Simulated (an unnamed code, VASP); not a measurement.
## Two plane-wave programs on MoS2

The input INCAR:

```
SYSTEM = MoS2
  PREC = Accurate
  ENCUT = 520
  EDIFF = 1E-7
  ISMEAR = 0
  SIGMA = 0.05
  LREAL = .FALSE.
  LASPH = .TRUE.
  NELM = 60
  ALGO = Normal
  ISIF = 2
  LWAVE = .FALSE.
  LCHARG = .TRUE.
  GGA = PE
  IVDW = 12
  LELF = .TRUE.
  LVHAR = .TRUE.
  NBANDS = 20
```

The input KPOINTS:

```
regular mesh
0
G
  12 12 12
  0 0 0
```

File POSCAR:

```
MoS2
1.0
    1.5764743791      0.9101779071      5.9965349799
   -1.5764743791      0.9101779071      5.9965349799
    0.0000000000     -1.8203558143      5.9965349799
Mo S
1 2
Direct
    0.0308347165      0.0308347165     -0.0942065758
    0.7535591261      0.7535591261      0.7535591261
    0.5797236023      0.5797236023      0.5797236023
```

Input for the unnamed code:

```yaml
crystal:
  lattice:
    - [1.5764743791, 0.9101779071, 5.9965349799]
    - [-1.5764743791, 0.9101779071, 5.9965349799]
    - [0.0, -1.8203558143, 5.9965349799]
  atoms:
    - { symbol: Mo, position: [0.0308347165, 0.0308347165, -0.0942065758] }
    - { symbol: S, position: [0.7535591261, 0.7535591261, 0.7535591261] }
    - { symbol: S, position: [0.5797236023, 0.5797236023, 0.5797236023] }
basis:
  ecutwfc: 420
kpoints:
  mp_grid: { grid: [12, 12, 12] }
hamiltonian:
  xc: pbe
  dispersion: d3bj
scf:
  occupations: { method: gaussian, width: 0.05 }
output:
  forces: true
  stress: true
  eigenvalues: true
  write_density: true
  write_potential: true
  elf: true
  volumetric_format: npy
```

Change from the starting cell: all Mo atoms moved -0.300 Å, as atom 1 towards its neighbour atom 2 (S) at 2.399 Å.

Alike in both runs: task single point; functional PBE; dispersion D3(BJ); k mesh 12 × 12 × 12; occupations gaussian, width 0.05 eV; no spin polarisation.

```csv
,VASP,unnamed code
version,VASP 6.6.1,unnamed code
potentials or method,"VASP PAW PBE potentials, release 64 (Mo_sv, S)","scalar-relativistic, plane waves, PAW"
plane-wave cutoff (eV),520,420
valence electrons in the cell,26,26
```

```csv
,VASP,unnamed code,unnamed code less VASP
gap on the k mesh at the Fermi level (eV),0.08,0.06,-0.017
least direct gap on the mesh (eV),0.67,0.66,-0.010
pressure (GPa),6.6,6.7,+0.18
"traceless stress, the component that is largest in VASP (GPa)",-7.34,-7.41,-0.063
rms of the force components (eV/Å),3.059,3.065,+0.0059
```

Atom by atom the forces differ by 0.010 eV/Å (rms over components).

How long it took:

- unnamed code: 24 s of wall time on 1 thread of an Intel Xeon 6975P-C (Granite Rapids), started by `dft run input.yaml --threads 1 --pin off --max-ram 2560MiB --backend cpu --events-out ev --progress --plain --runs-dir out`.

Each time is that of a single run on a host shared with other jobs, which can slow it. A time includes anything else that the run computed. The unnamed code was a development build.
